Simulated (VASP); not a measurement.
# Mg (R-3m) in VASP: notebook

Mg is run at these levels: PBEsol; tasks: electric field gradients.

Program: VASP 6.6.1. These are calculated values, not measurements. Logs are shortened: lines on timing, memory, paths and dates and some standing lists are left out, and cuts for length are marked.

### Step 1. The cell of the first run

It takes space group R-3m (No. 166, trigonal). Conventional cell: a = 4.114 Å, b = 4.114 Å, c = 2.634 Å, α = 90.00°, β = 90.00°, γ = 120.00°. Within 3.3 Å of Mg (site symmetry -3m) lie 14 Mg at 2.53 to 2.95 Å.

### Step 2. Electric field gradients, PBEsol (equal xy, yz and zx shear strains of +3 %)

INCAR

```
PREC = Accurate
ENCUT = 520
EDIFF = 1E-8
ISMEAR = -1
SIGMA = 0.05
LREAL = F
LASPH = T
NELM = 120
ALGO = Normal
ISIF = 2
LWAVE = F
LCHARG = F
GGA = PS
LEFG = T
NBANDS = 7
GGA_COMPAT = F
```

KPOINTS

```
regular mesh
0
Gamma
  16 16 16
```

POSCAR

```
Mg
1.0
   -1.4322050000      1.4765000000      1.4765000000
    1.4765000000     -1.4322050000      1.4765000000
    1.4765000000      1.4765000000     -1.4322050000
Mg
1
Direct
    0.0000000000      0.0000000000      0.0000000000
```

Potentials or basis: VASP PAW PBE potentials, release 64 (Mg).

Launch:

```
> cat potpaw_PBE.64/Mg/POTCAR > POTCAR
> mpirun -np 1 vasp_std > vasp.out
```

OUTCAR:

```text
PREC = Accurate
   ENCUT = 520
   EDIFF = 1E-8
   ISMEAR = -1
   LREAL = F
   LASPH = T
   NELM = 120
   ISIF = 2
   GGA = PS

 ion  position               nearest neighbor table
   1  0.000  0.000  0.000-

  LATTYP: Found a trigonal (rhomboedric) cell.
 ALAT       =     2.5320575945
 COS(alpha) =    -0.3196300452

  Lattice vectors:

 A1 = (  -1.4322050000,   1.4765000000,   1.4765000000)
 A2 = (   1.4765000000,  -1.4322050000,   1.4765000000)
 A3 = (   1.4765000000,   1.4765000000,  -1.4322050000)

Analysis of symmetry for initial positions (statically):
=====================================================================
 Subroutine PRICEL returns:
 Original cell was already a primitive cell.

 Routine SETGRP: Setting up the symmetry group for a
 trigonal (rhombohedral) supercell.

 Subroutine GETGRP returns: Found 12 space group operations
 (whereof 12 operations were pure point group operations)
 out of a pool of 12 trial point group operations.

The static configuration has the point symmetry D_3d.

Analysis of symmetry for dynamics (positions and initial velocities):
=====================================================================
 Subroutine PRICEL returns:
 Original cell was already a primitive cell.

 Routine SETGRP: Setting up the symmetry group for a
 trigonal (rhombohedral) supercell.

 Subroutine GETGRP returns: Found 12 space group operations
 (whereof 12 operations were pure point group operations)
 out of a pool of 12 trial point group operations.

The dynamic configuration has the point symmetry D_3d.

 Subroutine INISYM returns: Found 12 space group operations
 (whereof 12 operations are pure point group operations),
 and found     1 'primitive' translations

----------------------------------------------------------------------------------------

                                     Primitive cell

  volume of cell :      12.8668

  direct lattice vectors                    reciprocal lattice vectors
    -1.432205000  1.476500000  1.476500000    -0.010013464  0.333782142  0.333782142
     1.476500000 -1.432205000  1.476500000     0.333782142 -0.010013464  0.333782142
     1.476500000  1.476500000 -1.432205000     0.333782142  0.333782142 -0.010013464

  length of vectors
     2.532057595  2.532057595  2.532057595     0.472145429  0.472145429  0.472145429

  position of ions in fractional coordinates (direct lattice)
     0.000000000  0.000000000  0.000000000

  ion indices of the primitive-cell ions
   primitive index   ion index
                 1           1

----------------------------------------------------------------------------------------

 KPOINTS: regular mesh

Automatic generation of k-mesh.
 Grid dimensions read from file:
 generate k-points for:   16   16   16

 Generating k-lattice:

  Cartesian coordinates                     Fractional coordinates (reciprocal lattice)
    -0.000625842  0.020861384  0.020861384     0.062500000  0.000000000  0.000000000
     0.020861384 -0.000625842  0.020861384     0.000000000  0.062500000  0.000000000
     0.020861384  0.020861384 -0.000625842     0.000000000  0.000000000  0.062500000

  Length of vectors
     0.029509089  0.029509089  0.029509089

  Shift w.r.t. Gamma in fractional coordinates (k-lattice)
     0.000000000  0.000000000  0.000000000

 Subroutine IBZKPT returns following result:
 ===========================================

 Found    417 irreducible k-points:

 Following reciprocal coordinates:
            Coordinates               Weight
  0.000000  0.000000  0.000000      1.000000
  0.062500  0.000000  0.000000      6.000000
  0.125000  0.000000  0.000000      6.000000
  0.187500  0.000000  0.000000      6.000000
  0.250000  0.000000  0.000000      6.000000
  0.312500  0.000000  0.000000      6.000000
[... 16 lines left out ...]
 -0.125000  0.062500  0.000000     12.000000
 -0.062500  0.062500  0.000000      6.000000
 [... further k-points ...]
   k-points           NKPTS =    417   k-points in BZ     NKDIM =    417   number of bands    NBANDS=      7
   number of dos      NEDOS =    301   number of ions     NIONS =      1
   total plane-waves  NPLWV =   8000
   dimension x,y,z NGX =    20 NGY =   20 NGZ =   20
   dimension x,y,z NGXF=    40 NGYF=   40 NGZF=   40
   ions per type =               1
   NGX,Y,Z   is equivalent  to a cutoff of  13.13, 13.13, 13.13 a.u.
   NGXF,Y,Z  is equivalent  to a cutoff of  26.26, 26.26, 26.26 a.u.
 SYSTEM =  unknown system
   PREC   = accura    normal or accurate (medium, high low for compatibility)
   ISTART =      0    job   : 0-new  1-cont  2-samecut
   ICHARG =      2    charge: 1-file 2-atom 10-const
   ISPIN  =      1    spin polarized calculation?
   LNONCOLLINEAR =      F non collinear calculations
   LSORBIT =      F    spin-orbit coupling
   LASPH  =      T    aspherical Exc in radial PAW
   ENCUT  =  520.0 eV  38.22 Ry    6.18 a.u.   4.71  4.71  4.71*2*pi/ulx,y,z
   NELM   =    120;   NELMIN=  2; NELMDL= -5     # of ELM steps
   EDIFF  = 0.1E-07   stopping-criterion for ELM
   LREAL  =      F    real-space projection
   EDIFFG = 0.1E-06   stopping-criterion for IOM
   NSW    =      0    number of steps for IOM
   IBRION =     -1    ionic relax: 0-MD 1-quasi-New 2-CG
   NFREE  =      0    steps in history (QN), initial steepest desc. (CG)
   ISIF   =      2    stress and relaxation
   ISYM   =      2    0-nonsym 1-usesym 2-fastsym
   POTIM  = 0.5000    time-step for ionic-motion
   TEBEG  =    0.0;   TEEND  =   0.0 temperature during run
   PSTRESS=    0.0 pullay stress
   NELECT =       2.0000    total number of electrons
   NUPDOWN=      -1.0000    fix difference up-down
   EMIN   =  10.00;   EMAX   =-10.00  energy-range for DOS
   EFERMI =   0.00;   METHOD = LEGACY
   ISMEAR =    -1;   SIGMA  =   0.05  broadening in eV -4-tet -1-fermi 0-gaus
   EFERMI_NEDOS =   21; number of points for ismear=-14 and -15
   IALGO  =     38    algorithm
   IMIX   =      4    mixing-type and parameters
     AMIX     =   0.40;   BMIX     =  1.00
     AMIX_MAG =   1.60;   BMIX_MAG =  1.00
  volume/ion in A,a.u.               =      12.87        86.83
  Fermi-wavevector in a.u.,A,eV,Ry     =   0.880227  1.663388 10.541795  0.774800
  Thomas-Fermi vector in A             =   2.000559
   LORBIT       =      0    0 simple, 1 ext, 2 COOP (PROOUT), +10 PAW based schemes
   GGA     = PS    functional components
   LHFCALC =     F    Hartree Fock is set to
   AEXX    =    0.0000 exact exchange contribution
   IVDW    =     0    specifies the selected vdW correction
   LEPSILON=     F    determine dielectric tensor
   LRPA    =     F    only Hartree local field effects (RPA)
 non-spin polarized calculation
  energy-cutoff  :      520.00
  volume of cell :       12.87
 maximum number of plane-waves:       370
   NGX =  9   NGY =  9   NGZ =  9

 number of electron       2.0000000 magnetization

 Free energy of the ion-electron system (eV)
  ---------------------------------------------------
  ext. energy  EPLUGINS =         0.00000000
  ---------------------------------------------------
  free energy    TOTEN  =        -0.52098130 eV

  energy without entropy =       -0.51868677  energy(sigma->0) =       -0.51983404

 E-fermi :   6.5163     XC(G=0): -10.5789

 val. band max:        6.5102526184   @ k =   0.3125   0.2500   0.1875
 cond. band min:       6.5206954730   @ k =   0.4375   0.4375   0.1875
 fundamental gap:      0.0104428546
 Fermi energy:         6.5162712588

 k-point     1 :       0.0000    0.0000    0.0000
  band No.  band energies     occupation
      1      -3.3330      2.00000
      2      23.4745      0.00000
      3      23.4745      0.00000
      4      24.3419      0.00000
      5      26.9840      0.00000
      6      26.9840      0.00000
      7      27.8883      0.00000

 k-point     2 :       0.0625    0.0000    0.0000
  band No.  band energies     occupation
      1      -3.2005      2.00000
      2      22.0518      0.00000
      3      22.8507      0.00000
      4      24.0385      0.00000
      5      26.1531      0.00000
      6      26.2654      0.00000
      7      28.7565      0.00000

 k-point     3 :       0.1250    0.0000    0.0000
  band No.  band energies     occupation
      1      -2.8052      2.00000
      2      19.2769      0.00000
      3      21.6538      0.00000
      4      23.6243      0.00000
      5      24.9227      0.00000
      6      26.1001      0.00000
      7      30.5518      0.00000
[... 191 lines left out ...]
 k-point    23 :      -0.1250    0.0625    0.0000
  band No.  band energies     occupation
      1      -2.9206      2.00000
      2      20.7085      0.00000
      3      21.8197      0.00000
      4      23.5926      0.00000
      5      24.8378      0.00000
      6      26.0816      0.00000
      7      28.8503      0.00000

 k-point    24 :      -0.0625    0.0625    0.0000
  band No.  band energies     occupation
      1      -3.1925      2.00000
      2      22.9330      0.00000
      3      23.2491      0.00000
      4      23.2574      0.00000
      5      25.3971      0.00000
      6      26.0533      0.00000
      7      28.8070      0.00000

 [... further k-points ...]
[... 5 lines left out ...]
  --------------------------------------------------------------------------------------
  -------------------------------------------------------------------------------------
  Total        4.9582644      4.9582644      4.9582644     -0.2886079     -0.2886079     -0.2886079
  in kB      617.4051321    617.4051321    617.4051321    -35.9375743    -35.9375743    -35.9375743
  external PRESSURE =     617.4051321 kB  Pullay stress =       0.0000000 kB

 VOLUME and BASIS-vectors are now :
 -----------------------------------------------------------------------------
  energy-cutoff  :      520.00
  volume of cell :       12.87
      direct lattice vectors                 reciprocal lattice vectors
    -1.432205000  1.476500000  1.476500000    -0.010013464  0.333782142  0.333782142
     1.476500000 -1.432205000  1.476500000     0.333782142 -0.010013464  0.333782142
     1.476500000  1.476500000 -1.432205000     0.333782142  0.333782142 -0.010013464

 POSITION                                       TOTAL-FORCE (eV/Angst)
 -----------------------------------------------------------------------------------
      0.00000      0.00000      0.00000        -0.000000      0.000000     -0.000000
 -----------------------------------------------------------------------------------
    total drift:                                0.000000     -0.000000     -0.000000

  FREE ENERGIE OF THE ION-ELECTRON SYSTEM (eV)
  ---------------------------------------------------
  free  energy   TOTEN  =        -0.5209813042 eV

  energy  without entropy=       -0.5186867729  energy(sigma->0) =       -0.51983404

 Electric field gradients (V/A^2)
---------------------------------------------------------------------
 ion       V_xx      V_yy      V_zz      V_xy      V_xz      V_yz
---------------------------------------------------------------------
   1      -0.000    -0.000    -0.000     0.921     0.921     0.921
---------------------------------------------------------------------

 Electric field gradients after diagonalization (V/A^2)
 (convention: |V_zz| > |V_xx| > |V_yy|)
----------------------------------------------------------------------
 ion       V_xx      V_yy      V_zz     asymmetry (V_yy - V_xx)/ V_zz
----------------------------------------------------------------------
   1      -0.921    -0.921     1.842       0.000
----------------------------------------------------------------------

           NMR quadrupolar parameters

 Cq : quadrupolar parameter    Cq=e*Q*V_zz/h
 eta: asymmetry parameters     (V_yy - V_xx)/ V_zz
 Q  : nuclear electric quadrupole moment in mb (millibarn)
----------------------------------------------------------------------
 ion       Cq(MHz)       eta       Q (mb)
----------------------------------------------------------------------
   1       0.004       0.000       1.000
----------------------------------------------------------------------
```

Wall time 23 s (1 thread of Intel Xeon 8481C, shared host); peak memory 0.15 GiB.

Results:

| Item | Value |
| --- | --- |
| Free energy | -0.5210 eV |
| Pressure | 61.7 GPa |
| Band gap on the k mesh | zero (bands 1 and 2 overlap by 5.06 eV) |
| Largest electric field gradient by atom | Mg +1.8 V/Å² |

Levels at points of the mesh, in eV from the Fermi level:
```tsv
k point	band 1	band 2	band 3	band 4
(0.00, 0.00, 0.00)	-9.85	16.96	16.96	17.83
(0.50, 0.00, 0.00)	-2.55	-1.15	10.97	14.88
(0.50, 0.50, 0.00)	-2.11	-0.71	10.62	13.59
(0.50, 0.50, 0.50)	3.90	3.90	6.11	6.11
```

Electric field gradients, principal values (V/Å²):
| atom | least | middle | greatest (by size) |
| --- | --- | --- | --- |
| 1 Mg | -0.921 | -0.921 | 1.842 |

Caveat: the cell differs from its parent crystal (equal xy, yz and zx shear strains of +3 %); the cell stands under pressure; without QUAD_EFG the Cq values of the log hold for a quadrupole moment of 1 mb, not for the nuclei; the PAW data sets were made with another functional, which shifts forces and pressure a little.

### Step 3. Electric field gradients, PBEsol (equal xy, yz and zx shear strains of +2 %)

INCAR is that of step 2.

KPOINTS is that of step 2.

POSCAR

```
Mg
1.0
   -1.4469700000      1.4765000000      1.4765000000
    1.4765000000     -1.4469700000      1.4765000000
    1.4765000000      1.4765000000     -1.4469700000
Mg
1
Direct
    0.0000000000      0.0000000000      0.0000000000
```

Potentials or basis: VASP PAW PBE potentials, release 64 (Mg).

Launch:

```
> cat potpaw_PBE.64/Mg/POTCAR > POTCAR
> mpirun -np 1 vasp_std > vasp.out
```

OUTCAR:

```text
PREC = Accurate
   ENCUT = 520
   EDIFF = 1E-8
   ISMEAR = -1
   LREAL = F
   LASPH = T
   NELM = 120
   ISIF = 2
   GGA = PS

 ion  position               nearest neighbor table
   1  0.000  0.000  0.000-

  LATTYP: Found a trigonal (rhomboedric) cell.
 ALAT       =     2.5404382852
 COS(alpha) =    -0.3242805026

  Lattice vectors:

 A1 = (  -1.4469700000,   1.4765000000,   1.4765000000)
 A2 = (   1.4765000000,  -1.4469700000,   1.4765000000)
 A3 = (   1.4765000000,   1.4765000000,  -1.4469700000)

Analysis of symmetry for initial positions (statically):
=====================================================================
 Subroutine PRICEL returns:
 Original cell was already a primitive cell.

[... 422 lines left out ...]
  in kB      615.5860755    615.5860755    615.5860755    -23.7975055    -23.7975055    -23.7975055
  external PRESSURE =     615.5860755 kB  Pullay stress =       0.0000000 kB

 VOLUME and BASIS-vectors are now :
 -----------------------------------------------------------------------------
  energy-cutoff  :      520.00
  volume of cell :       12.87
      direct lattice vectors                 reciprocal lattice vectors
    -1.446970000  1.476500000  1.476500000    -0.006707044  0.335352221  0.335352221
     1.476500000 -1.446970000  1.476500000     0.335352221 -0.006707044  0.335352221
     1.476500000  1.476500000 -1.446970000     0.335352221  0.335352221 -0.006707044

 POSITION                                       TOTAL-FORCE (eV/Angst)
 -----------------------------------------------------------------------------------
      0.00000      0.00000      0.00000        -0.000000      0.000000     -0.000000
 -----------------------------------------------------------------------------------
    total drift:                                0.000000      0.000000     -0.000000

  FREE ENERGIE OF THE ION-ELECTRON SYSTEM (eV)
  ---------------------------------------------------
  free  energy   TOTEN  =        -0.5299437881 eV

  energy  without entropy=       -0.5277439658  energy(sigma->0) =       -0.52884388

 Electric field gradients (V/A^2)
---------------------------------------------------------------------
 ion       V_xx      V_yy      V_zz      V_xy      V_xz      V_yz
---------------------------------------------------------------------
   1      -0.000    -0.000    -0.000     0.543     0.543     0.543
---------------------------------------------------------------------

 Electric field gradients after diagonalization (V/A^2)
 (convention: |V_zz| > |V_xx| > |V_yy|)
----------------------------------------------------------------------
 ion       V_xx      V_yy      V_zz     asymmetry (V_yy - V_xx)/ V_zz
----------------------------------------------------------------------
   1      -0.543    -0.543     1.087       0.000
----------------------------------------------------------------------

           NMR quadrupolar parameters

 Cq : quadrupolar parameter    Cq=e*Q*V_zz/h
 eta: asymmetry parameters     (V_yy - V_xx)/ V_zz
 Q  : nuclear electric quadrupole moment in mb (millibarn)
----------------------------------------------------------------------
 ion       Cq(MHz)       eta       Q (mb)
----------------------------------------------------------------------
   1       0.003       0.000       1.000
----------------------------------------------------------------------
```

It took 21 s on 1 thread of Intel Xeon (Emerald Rapids), shared host; peak memory 0.15 GiB.

What came out:

```yaml
Free_energy: -0.5299 eV
Pressure: 61.6 GPa
Band_gap_on_the_k_mesh: zero (bands 1 and 2 overlap by 4.98 eV)
Largest_electric_field_gradient_by_atom: Mg +1.1 V/Å²
```

Stress tensor (GPa, compression positive):
```
61.56 -2.38 -2.38
-2.38 61.56 -2.38
-2.38 -2.38 61.56
```

Electric field gradients, principal values (V/Å²):
| atom | least | middle | greatest (by size) |
| --- | --- | --- | --- |
| 1 Mg | -0.543 | -0.543 | 1.087 |

Caveat: the cell differs from its parent crystal (equal xy, yz and zx shear strains of +2 %); the cell stands under pressure; without QUAD_EFG the Cq values of the log hold for a quadrupole moment of 1 mb, not for the nuclei; the PAW data sets were made with another functional, which shifts forces and pressure a little.

The gap in the log of VASP goes by the Fermi energy; the results here count the filled bands.